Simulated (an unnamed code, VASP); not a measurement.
Two plane-wave programs on Si

POSCAR

```
Si
1.0
   -1.6269149300      1.6269149300      1.3203298500
    1.6269149300     -1.6269149300      1.3203298500
    1.6269149300      1.6269149300     -1.3203298500
Si
1
Direct
    0.0000000000      0.0000000000      0.0000000000
```

Contents of INCAR.step1:

```
PREC = Accurate
ENCUT = 520
EDIFF = 1E-5
ISMEAR = -1
SIGMA = 0.05
LREAL = False
LASPH = True
NELM = 60
ALGO = Normal
ISIF = 2
LWAVE = True
GGA = PE
NBANDS = 8
```

Contents of INCAR.step2:

```
PREC = Accurate
ENCUT = 520
EDIFF = 1E-6
ISMEAR = -1
SIGMA = 0.05
LREAL = False
LASPH = True
NELM = 60
ALGO = Normal
ISIF = 2
LWAVE = False
LCHARG = True
GGA = B3
LHFCALC = True
AEXX = 0.2
AGGAX = 0.72
AGGAC = 0.81
ALDAC = 0.19
PRECFOCK = Normal
LELF = True
LVHAR = True
ISTART = 1
NBANDS = 8
```

The input KPOINTS:

```
regular mesh
0
Gamma
  7 7 7
```

File input:

```
crystal:
  lattice:
    - [-1.62691493, 1.62691493, 1.32032985]
    - [1.62691493, -1.62691493, 1.32032985]
    - [1.62691493, 1.62691493, -1.32032985]
  atoms:
    - { symbol: Si, position: [0.0, 0.0, 0.0] }
hamiltonian:
  xc: b3lyp
  pseudopotentials: { kind: paw }
kpoints:
  mp_grid: { grid: [7, 7, 7] }
scf:
  occupations: { method: fermi_dirac, width: 0.05 }
output:
  forces: true
  stress: true
  eigenvalues: true
  write_density: true
  write_potential: true
  elf: true
  volumetric_format: npy
```

Alike in both runs: task single point; functional B3LYP; k mesh 7 × 7 × 7; occupations fermi-dirac, width 0.05 eV; no spin polarisation.

```csv
,VASP,unnamed code
version,VASP 6.6.1,unnamed code
potentials or method,"VASP PAW PBE potentials, release 64 (Si)",unnamed-code PAW
plane-wave cutoff (eV),520,420
valence electrons in the cell,4,4
```

```tsv
	VASP	unnamed code	unnamed code less VASP
gap on the k mesh at the Fermi level (eV)	none	none	-
pressure (GPa)	9.6	9.2	-0.47
traceless stress, the component that is largest in VASP (GPa)	-2.05	-2.16	-0.106
```

VASP's potentials were made for PBE, not for B3LYP. A gap of «none» marks a metal or a gap that the smearing closes.

The k mesh is coarse, so the values compare programs but aren't converged.

Cost of the runs:

|  | VASP | unnamed code |
| --- | --- | --- |
| wall time | not given | 9.2 s |
| run on | 1 core | 2 threads |
| processor | AMD EPYC 9R45 (Zen 5) | AMD EPYC 7R13 (Zen 3) |
| GPUs | none | 1 NVIDIA H100 GPU |
| launch command | `mpirun -np 1 vasp_std > vasp.out` | not recorded |

Each time is that of a single run on a host shared with other jobs, which can slow it. A time includes anything else that the run computed. The unnamed code was a development build.
